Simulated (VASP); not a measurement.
# Au (Cmcm) in VASP: notebook

Runs on Au. Level: LDA. Tasks: single point.

Program: VASP 6.6.1. These are calculated values, not measurements. Logs are shortened: lines on timing, memory, paths and dates and some standing lists are left out, and cuts for length are marked.

## (1) The cell of the first run

The structure is orthorhombic, space group Cmcm (No. 63). The conventional cell has a = 2.980 Å, b = 5.396 Å, c = 4.391 Å, α = 90.00°, β = 90.00°, γ = 90.00°. Au (site symmetry m2m) has 12 Au at 2.81 to 3.08 Å within 3.7 Å.

## (2) Single point, LDA

INCAR reads:

```
PREC = Accurate ; ENCUT = 520
EDIFF = 1E-7 ; ISMEAR = 0
SIGMA = 0.15 ; LREAL = F
LASPH = T ; NELM = 80
ALGO = Fast ; ISIF = 2
LWAVE = F ; LCHARG = T
GGA = CA ; LELF = T
LVHAR = T ; NBANDS = 18
```

KPOINTS reads:

```
regular mesh
0
Gamma
  22 22 12
```

POSCAR reads:

```
Au
1.0
    1.4898736278     -2.6982146394      0.0000000000
    1.4898736278      2.6982146394      0.0000000000
    0.0000000000      0.0000000000      4.3907248288
Au
2
Direct
    0.6653279700      0.3346720300      0.2500000000
    0.3346720300      0.6653279700      0.7500000000
```

Potentials or basis: VASP PAW LDA potentials, release 64 (Au).

The run is started by

```console
cat potpaw_LDA.64/Au/POTCAR > POTCAR
mpirun -np 1 vasp_std > vasp.out
```

OUTCAR:

```text
PREC = Accurate
   ENCUT = 520
   EDIFF = 1E-7
   ISMEAR = 0
   LREAL = F
   LASPH = T
   NELM = 80
   ISIF = 2
   GGA = CA

 ion  position               nearest neighbor table
   1  0.665  0.335  0.250-   2 2.81   2 2.81   2 2.81   2 2.81   2 2.83   2 2.83
   2  0.335  0.665  0.750-   1 2.81   1 2.81   1 2.81   1 2.81   1 2.83   1 2.83

  LATTYP: Found a base centered orthorhombic cell.
 ALAT       =     2.9797472556
 B/A-ratio  =     1.8110359087
 C/A-ratio  =     1.4735225682

  Lattice vectors:

 A1 = (   1.4898736278,  -2.6982146394,   0.0000000000)
 A2 = (   1.4898736278,   2.6982146394,   0.0000000000)
 A3 = (   0.0000000000,   0.0000000000,   4.3907248288)

Analysis of symmetry for initial positions (statically):
=====================================================================
 Subroutine PRICEL returns:
 Original cell was already a primitive cell.

 Routine SETGRP: Setting up the symmetry group for a
 base centered orthorhombic supercell.

 Subroutine GETGRP returns: Found  8 space group operations
 (whereof  4 operations were pure point group operations)
 out of a pool of  8 trial point group operations.

The static configuration has the point symmetry C_2h.
 The point group associated with its full space group is D_2h.

Analysis of symmetry for dynamics (positions and initial velocities):
=====================================================================
 Subroutine PRICEL returns:
 Original cell was already a primitive cell.

 Routine SETGRP: Setting up the symmetry group for a
 base centered orthorhombic supercell.

 Subroutine GETGRP returns: Found  8 space group operations
 (whereof  4 operations were pure point group operations)
 out of a pool of  8 trial point group operations.

The dynamic configuration has the point symmetry C_2h.
 The point group associated with its full space group is D_2h.

 Subroutine INISYM returns: Found  8 space group operations
 (whereof  4 operations are pure point group operations),
 and found     1 'primitive' translations

----------------------------------------------------------------------------------------

                                     Primitive cell

  volume of cell :      35.3014

  direct lattice vectors                    reciprocal lattice vectors
     1.489873628 -2.698214639  0.000000000     0.335598933 -0.185307719  0.000000000
     1.489873628  2.698214639  0.000000000     0.335598933  0.185307719  0.000000000
     0.000000000  0.000000000  4.390724829     0.000000000  0.000000000  0.227752829

  length of vectors
     3.082220898  3.082220898  4.390724829     0.383360920  0.383360920  0.227752829

  position of ions in fractional coordinates (direct lattice)
     0.665327970  0.334672030  0.250000000
     0.334672030  0.665327970  0.750000000

  ion indices of the primitive-cell ions
   primitive index   ion index
                 1           1
                 2           2

----------------------------------------------------------------------------------------

 KPOINTS: regular mesh

Automatic generation of k-mesh.
 Grid dimensions read from file:
 generate k-points for:   22   22   12

 Generating k-lattice:

  Cartesian coordinates                     Fractional coordinates (reciprocal lattice)
     0.015254497 -0.008423078  0.000000000     0.045454545  0.000000000  0.000000000
     0.015254497  0.008423078  0.000000000     0.000000000  0.045454545  0.000000000
     0.000000000  0.000000000  0.018979402     0.000000000  0.000000000  0.083333333

  Length of vectors
     0.017425496  0.017425496  0.018979402

  Shift w.r.t. Gamma in fractional coordinates (k-lattice)
     0.000000000  0.000000000  0.000000000

 Subroutine IBZKPT returns following result:
 ===========================================

 Found    931 irreducible k-points:

 Following reciprocal coordinates:
            Coordinates               Weight
  0.000000  0.000000  0.000000      1.000000
  0.045455  0.000000  0.000000      4.000000
  0.090909  0.000000  0.000000      4.000000
  0.136364  0.000000  0.000000      4.000000
  0.181818  0.000000  0.000000      4.000000
  0.227273  0.000000  0.000000      4.000000
[... 16 lines left out ...]
  0.500000  0.045455  0.000000      4.000000
 -0.454545  0.045455  0.000000      4.000000
 [... further k-points ...]
   k-points           NKPTS =    931   k-points in BZ     NKDIM =    931   number of bands    NBANDS=     18
   number of dos      NEDOS =    301   number of ions     NIONS =      2
   total plane-waves  NPLWV =  20736
   dimension x,y,z NGX =    24 NGY =   24 NGZ =   36
   dimension x,y,z NGXF=    48 NGYF=   48 NGZF=   72
   ions per type =               2
   NGX,Y,Z   is equivalent  to a cutoff of  12.94, 12.94, 13.63 a.u.
   NGXF,Y,Z  is equivalent  to a cutoff of  25.89, 25.89, 27.26 a.u.
 SYSTEM =  unknown system
   PREC   = accura    normal or accurate (medium, high low for compatibility)
   ISTART =      0    job   : 0-new  1-cont  2-samecut
   ICHARG =      2    charge: 1-file 2-atom 10-const
   ISPIN  =      1    spin polarized calculation?
   LNONCOLLINEAR =      F non collinear calculations
   LSORBIT =      F    spin-orbit coupling
   LASPH  =      T    aspherical Exc in radial PAW
   ENCUT  =  520.0 eV  38.22 Ry    6.18 a.u.   5.73  5.73  8.16*2*pi/ulx,y,z
   NELM   =     80;   NELMIN=  2; NELMDL= -5     # of ELM steps
   EDIFF  = 0.1E-06   stopping-criterion for ELM
   LREAL  =      F    real-space projection
   EDIFFG = 0.1E-05   stopping-criterion for IOM
   NSW    =      0    number of steps for IOM
   IBRION =     -1    ionic relax: 0-MD 1-quasi-New 2-CG
   NFREE  =      0    steps in history (QN), initial steepest desc. (CG)
   ISIF   =      2    stress and relaxation
   ISYM   =      2    0-nonsym 1-usesym 2-fastsym
   POTIM  = 0.5000    time-step for ionic-motion
   TEBEG  =    0.0;   TEEND  =   0.0 temperature during run
   PSTRESS=    0.0 pullay stress
   NELECT =      22.0000    total number of electrons
   NUPDOWN=      -1.0000    fix difference up-down
   EMIN   =  10.00;   EMAX   =-10.00  energy-range for DOS
   EFERMI =   0.00;   METHOD = LEGACY
   ISMEAR =     0;   SIGMA  =   0.15  broadening in eV -4-tet -1-fermi 0-gaus
   EFERMI_NEDOS =   21; number of points for ismear=-14 and -15
   IALGO  =     68    algorithm
   IMIX   =      4    mixing-type and parameters
     AMIX     =   0.40;   BMIX     =  1.00
     AMIX_MAG =   1.60;   BMIX_MAG =  1.00
  volume/ion in A,a.u.               =      17.65       119.11
  Fermi-wavevector in a.u.,A,eV,Ry     =   1.398358  2.642513 26.604898  1.955405
  Thomas-Fermi vector in A             =   2.521524
   LORBIT       =      0    0 simple, 1 ext, 2 COOP (PROOUT), +10 PAW based schemes
   GGA     = CA    functional components
   LHFCALC =     F    Hartree Fock is set to
   AEXX    =    0.0000 exact exchange contribution
   IVDW    =     0    specifies the selected vdW correction
   LEPSILON=     F    determine dielectric tensor
   LRPA    =     F    only Hartree local field effects (RPA)
 non-spin polarized calculation
 RMM-DIIS sequential band-by-band and
 Gauss-broadening in eV      SIGMA  =   0.15
  energy-cutoff  :      520.00
  volume of cell :       35.30
 maximum number of plane-waves:       971
   NGX = 11   NGY = 11   NGZ = 17

 number of electron      22.0000000 magnetization

 Free energy of the ion-electron system (eV)
  ---------------------------------------------------
  ext. energy  EPLUGINS =         0.00000000
  ---------------------------------------------------
  free energy    TOTEN  =        -8.70819279 eV

  energy without entropy =       -8.70187438  energy(sigma->0) =       -8.70503359

 E-fermi :   8.6183     XC(G=0): -12.7658

 val. band max:        8.6147234852   @ k =  -0.4545   0.0909   0.5000
 cond. band min:       8.6202469406   @ k =  -0.2727   0.2727   0.3333
 fundamental gap:      0.0055234553
 Fermi energy:         8.6183392611

 k-point     1 :       0.0000    0.0000    0.0000
  band No.  band energies     occupation
      1      -0.8611      2.00000
      2       1.8665      2.00000
      3       4.0282      2.00000
      4       4.4175      2.00000
      5       4.5177      2.00000
      6       4.5600      2.00000
[... 10 lines left out ...]
     17      25.4007      0.00000
     18      26.4119      0.00000

 k-point     2 :       0.0455    0.0000    0.0000
  band No.  band energies     occupation
      1      -0.8037      2.00000
      2       1.9044      2.00000
      3       4.0424      2.00000
      4       4.3935      2.00000
      5       4.4590      2.00000
      6       4.5399      2.00000
[... 10 lines left out ...]
     17      25.6068      0.00000
     18      26.4268      0.00000

 k-point     3 :       0.0909    0.0000    0.0000
  band No.  band energies     occupation
      1      -0.6338      2.00000
      2       2.0126      2.00000
      3       4.0381      2.00000
      4       4.3228      2.00000
      5       4.4077      2.00000
      6       4.4452      2.00000
[... 10 lines left out ...]
     17      25.9407      0.00000
     18      26.4442      0.00000

 k-point     4 :       0.1364    0.0000    0.0000
  band No.  band energies     occupation
      1      -0.3578      2.00000
      2       2.1732      2.00000
      3       3.9360      2.00000
      4       4.2042      2.00000
      5       4.2870      2.00000
      6       4.5026      2.00000
[... 10 lines left out ...]
     17      26.2746      0.00000
     18      26.4140      0.00000

 k-point     5 :       0.1818    0.0000    0.0000
  band No.  band energies     occupation
      1       0.0113      2.00000
      2       2.3501      2.00000
      3       3.8025      2.00000
      4       3.9947      2.00000
      5       4.1202      2.00000
      6       4.6750      2.00000
[... 10 lines left out ...]
     17      25.4666      0.00000
     18      26.3947      0.00000

 k-point     6 :       0.2273    0.0000    0.0000
  band No.  band energies     occupation
      1       0.4508      2.00000
      2       2.4855      2.00000
      3       3.7044      2.00000
      4       3.7238      2.00000
      5       3.9758      2.00000
      6       4.7088      2.00000
[... 10 lines left out ...]
     17      24.6232      0.00000
     18      25.5046      0.00000

 k-point     7 :       0.2727    0.0000    0.0000
  band No.  band energies     occupation
      1       0.9228      2.00000
      2       2.5241      2.00000
      3       3.4018      2.00000
      4       3.7568      2.00000
      5       3.8402      2.00000
      6       4.7860      2.00000
[... 10 lines left out ...]
     17      23.8632      0.00000
     18      24.6149      0.00000

 k-point     8 :       0.3182    0.0000    0.0000
  band No.  band energies     occupation
      1       1.3688      2.00000
      2       2.4722      2.00000
      3       3.1255      2.00000
      4       3.7188      2.00000
      5       3.9131      2.00000
      6       4.9249      2.00000
[... 10 lines left out ...]
     17      23.1825      0.00000
     18      24.7073      0.00000
[... 229 lines left out ...]
     17      22.8326      0.00000
     18      24.3114      0.00000

 k-point    20 :       0.3636    0.0455    0.0000
  band No.  band energies     occupation
      1       1.8934      2.00000
      2       2.3634      2.00000
      3       2.7789      2.00000
      4       3.5842      2.00000
      5       4.2614      2.00000
      6       4.9687      2.00000
[... 10 lines left out ...]
     17      22.2279      0.00000
     18      23.6950      0.00000

 k-point    21 :       0.4091    0.0455    0.0000
  band No.  band energies     occupation
      1       2.0539      2.00000
      2       2.2879      2.00000
      3       2.6479      2.00000
      4       3.5263      2.00000
      5       4.5587      2.00000
      6       4.9400      2.00000
[... 10 lines left out ...]
     17      21.6766      0.00000
     18      23.2588      0.00000

 k-point    22 :       0.4545    0.0455    0.0000
  band No.  band energies     occupation
      1       2.1201      2.00000
      2       2.2461      2.00000
      3       2.5834      2.00000
      4       3.4985      2.00000
      5       4.7515      2.00000
      6       4.9251      2.00000
[... 10 lines left out ...]
     17      21.3136      0.00000
     18      23.0391      0.00000

 k-point    23 :       0.5000    0.0455    0.0000
  band No.  band energies     occupation
      1       2.1149      2.00000
      2       2.2472      2.00000
      3       2.5876      2.00000
      4       3.5016      2.00000
      5       4.7598      2.00000
      6       4.9237      2.00000
[... 10 lines left out ...]
     17      21.3371      0.00000
     18      23.0322      0.00000

 k-point    24 :      -0.4545    0.0455    0.0000
  band No.  band energies     occupation
      1       2.0397      2.00000
      2       2.2893      2.00000
      3       2.6604      2.00000
      4       3.5349      2.00000
      5       4.5770      2.00000
      6       4.9364      2.00000
[... 10 lines left out ...]
     17      21.7363      0.00000
     18      23.2397      0.00000

 [... further k-points ...]

------------------------ aborting loop because EDIFF is reached ----------------------------------------

  FORCE on cell =-STRESS in cart. coord.  units (eV):
  Direction    XX          YY          ZZ          XY          YZ          ZX
  --------------------------------------------------------------------------------------
  -------------------------------------------------------------------------------------
  Total       -2.0230144     -2.0762634     -0.1891772      0.0000000     -0.0000000      0.0000000
  in kB      -91.8157987    -94.2325383     -8.5859267      0.0000000     -0.0000000      0.0000000
  external PRESSURE =     -64.8780879 kB  Pullay stress =       0.0000000 kB

 VOLUME and BASIS-vectors are now :
 -----------------------------------------------------------------------------
  energy-cutoff  :      520.00
  volume of cell :       35.30
      direct lattice vectors                 reciprocal lattice vectors
     1.489873628 -2.698214639  0.000000000     0.335598933 -0.185307719  0.000000000
     1.489873628  2.698214639  0.000000000     0.335598933  0.185307719  0.000000000
     0.000000000  0.000000000  4.390724829     0.000000000  0.000000000  0.227752829

 POSITION                                       TOTAL-FORCE (eV/Angst)
 -----------------------------------------------------------------------------------
      1.48987     -0.89218      1.09768         0.000000      0.086524     -0.000000
      1.48987      0.89218      3.29304         0.000000     -0.086524      0.000000
 -----------------------------------------------------------------------------------
    total drift:                                0.000000      0.000000     -0.000000

  FREE ENERGIE OF THE ION-ELECTRON SYSTEM (eV)
  ---------------------------------------------------
  free  energy   TOTEN  =        -8.7081927933 eV

  energy  without entropy=       -8.7018743802  energy(sigma->0) =       -8.70503359
```

Run time: 4.1 min. Hardware: 1 thread of AMD EPYC 9R45 (Zen 5), shared host; peak memory 0.51 GiB.

What came out:

```
Free energy            : -8.7082 eV
Pressure               : -6.5 GPa
Largest force          : 0.087 eV/Å
Band gap on the k mesh : zero (bands 11 and 12 overlap by 6.07 eV)
```

Forces on the atoms (eV/Å):
```
Au   0.000  0.087  0.000
Au   0.000 -0.087  0.000
```

Stress tensor (GPa, compression positive):
```
-9.18  0.00  0.00
 0.00 -9.42  0.00
 0.00  0.00 -0.86
```

Levels at points of the mesh, in eV from the Fermi level:
```tsv
k point	band 7	band 8	band 9	band 10	band 11	band 12	band 13	band 14	band 15	band 16
(0.00, 0.00, 0.00)	-4.05	-3.70	-3.67	-2.05	-2.01	0.27	4.59	13.61	15.66	16.42
(0.50, 0.00, 0.00)	-3.25	-2.32	-1.94	-1.46	-0.03	0.86	7.05	8.16	8.26	8.37
(0.50, 0.50, 0.00)	-3.53	-2.40	-1.97	-1.44	-0.34	0.44	6.78	7.95	8.13	9.25
(0.00, 0.00, 0.50)	-4.25	-4.25	-2.49	-2.49	-2.32	-2.32	13.43	13.43	14.50	14.50
(0.50, 0.00, 0.50)	-2.37	-2.37	-2.02	-2.02	0.48	0.48	3.83	3.83	12.32	12.32
(0.50, 0.50, 0.50)	-2.34	-2.34	-2.08	-2.08	0.10	0.10	3.40	3.40	13.37	13.37
```

Caveat: the stress differs along the axes, from -9 to -1 GPa; spin-orbit coupling is left out, which moves the levels of the heavy elements.

(Part 1 of 3 ends here.)
